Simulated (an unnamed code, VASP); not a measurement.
**Sn2Ir in VASP and in the unnamed code**

Contents of INCAR:

```
SYSTEM = Sn2Ir
ALGO = Normal
EDIFF = 1E-8
ENCUT = 520
ISIF = 2
ISMEAR = -1
LASPH = .True.
LCHARG = .False.
LEFG = .True.
LREAL = .False.
LWAVE = .False.
NBANDS = 26
NELM = 60
PREC = Accurate
SIGMA = 0.03
```

The input KPOINTS:

```
k-points
0
Gamma
  10 10 10
  0 0 0
```

POSCAR

```
Sn2Ir
1.0
   -0.0316900000      3.1531550000      3.1531550000
    3.1531550000     -0.0316900000      3.1531550000
    3.1531550000      3.1531550000     -0.0316900000
Sn Ir
2 1
Direct
    0.2500000000      0.2500000000      0.2500000000
    0.7500000000      0.7500000000      0.7500000000
    0.0000000000      0.0000000000      0.0000000000
```

Input for the unnamed code:

```yaml
crystal:
  lattice:
    - [-0.03169, 3.153155, 3.153155]
    - [3.153155, -0.03169, 3.153155]
    - [3.153155, 3.153155, -0.03169]
  atoms:
    - { symbol: Sn, position: [0.25, 0.25, 0.25] }
    - { symbol: Sn, position: [0.75, 0.75, 0.75] }
    - { symbol: Ir, position: [0.0, 0.0, 0.0] }
kpoints:
  mp_grid: { grid: [10, 10, 10] }
scf:
  occupations: { method: fermi_dirac, width: 0.03 }
hamiltonian:
  xc: lda
  pseudopotentials: { kind: all_electron, datasets: crystal }
output:
  forces: true
  stress: true
  eigenvalues: true
  efg: { contact_densities: true }
```

Change from the starting cell: equal xy, yz and zx shear strains of -1 %, crystal datasets.

Alike in both runs: task electric field gradients; functional LDA; k mesh 10 × 10 × 10; occupations fermi-dirac, width 0.03 eV; no spin polarisation.

```csv
,VASP,unnamed code
version,VASP 6.6.1,unnamed code
potentials or method,"VASP PAW LDA potentials, release 64 (Sn_d, Ir), cutoff 520 eV","all-electron PAW with datasets made for the crystal, scalar-relativistic"
```

The unnamed code gave:

| Property | Result |
| --- | --- |
| pressure (GPa) | -2.1 |
| traceless stress, the component that is largest in VASP (GPa) | 0.55 |
| rms of the force components (eV/Å) | 0.060 |
| size of Vzz on the site where it differs most (V/Å²) | 8.5 |

Q: Estimate VASP's values.

A: Pressure (GPa): -1.8; traceless stress, the component that is largest in VASP (GPa): 0.57; rms of the force components (eV/Å): 0.062; size of Vzz on the site where it differs most (V/Å²): 16.8.

LDA's correlation is that of Perdew and Zunger in VASP and of Perdew and Wang (1992) in the unnamed code. Atom by atom the forces differ by 0.002 eV/Å (rms over components). The unnamed code ran all-electron here, and VASP with PAW potentials.

Neither program's run includes spin-orbit coupling.

Run times:

- unnamed code: 73 s of wall time on 1 thread of an Arm Neoverse V1, started by `dft run input.yaml --threads 1 --pin off --max-ram 4096MiB --backend cpu --events-out ev --progress --plain --runs-dir out`.

Each run was timed once on a shared host, so it is rough. A run may also have computed things that aren't shown. The unnamed code was a development build. These times show the scale of the cost.
